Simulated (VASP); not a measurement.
Set up this calculation in VASP 6.6.1, as the native input.

```
Task                   : single point
Functional             : r2SCAN
Potentials or basis    : VASP PAW PBE potentials, release 64 (K_sv)
Cutoff                 : 520 eV
k mesh                 : 12 × 12 × 12
Occupations            : gaussian, width 0.15 eV
Spin                   : no spin polarisation
Dipole correction      : no
Further INCAR settings : ALGO = Normal; EDIFF = 1e-06; NBANDS = 10
```

K:

```
CELL_PARAMETERS angstrom
3.68300 0.00000 0.00000
0.00000 3.68300 0.00000
0.00000 0.00000 5.58931
ATOMIC_POSITIONS crystal
K 0.00000 0.00000 0.00000
```

The input as run:

POSCAR

```
K
1.0
    3.6829954578      0.0000000000      0.0000000000
    0.0000000000      3.6829954578      0.0000000000
    0.0000000000      0.0000000000      5.5893139068
K
1
Direct
    0.0000000000      0.0000000000      0.0000000000
```

INCAR.step1

```
PREC = Accurate ; ENCUT = 520
ISMEAR = 0 ; SIGMA = 0.15
LREAL = False ; LASPH = True
NELM = 100 ; NBANDS = 10
GGA = PE ; ALGO = Normal
EDIFF = 1E-4 ; LWAVE = True
LCHARG = False
```

INCAR.step2

```
PREC = Accurate ; ENCUT = 520
EDIFF = 1E-6 ; ISMEAR = 0
SIGMA = 0.15 ; LREAL = False
LASPH = True ; NELM = 100
ALGO = Normal ; ISIF = 2
LWAVE = False ; LCHARG = False
METAGGA = R2SCAN ; LMIXTAU = True
NBANDS = 10 ; ISTART = 1
```

KPOINTS

```
Automatic mesh
0
Gamma
  12 12 12
```

Potentials or basis: VASP PAW PBE potentials, release 64 (K_sv).

Run with:

```bash
$ cat potpaw_PBE.64/K_sv/POTCAR > POTCAR
$ cp INCAR.step1 INCAR
$ mpirun -np 1 vasp_std > vasp.out
$ cp INCAR.step2 INCAR
$ mpirun -np 1 vasp_std > vasp.out
```

It gave:

The pressure is 1.1 GPa. The band gap on the k mesh is zero (an odd number of electrons rules out a gap without spin polarisation).

Caveat: the PAW data sets were made with another functional, which shifts forces and pressure a little.

Wall time 7.1 min on 1 thread of Intel(R) Xeon(R) Platinum 8488C (Sapphire Rapids), on a shared host, peak memory 0.28 GiB.
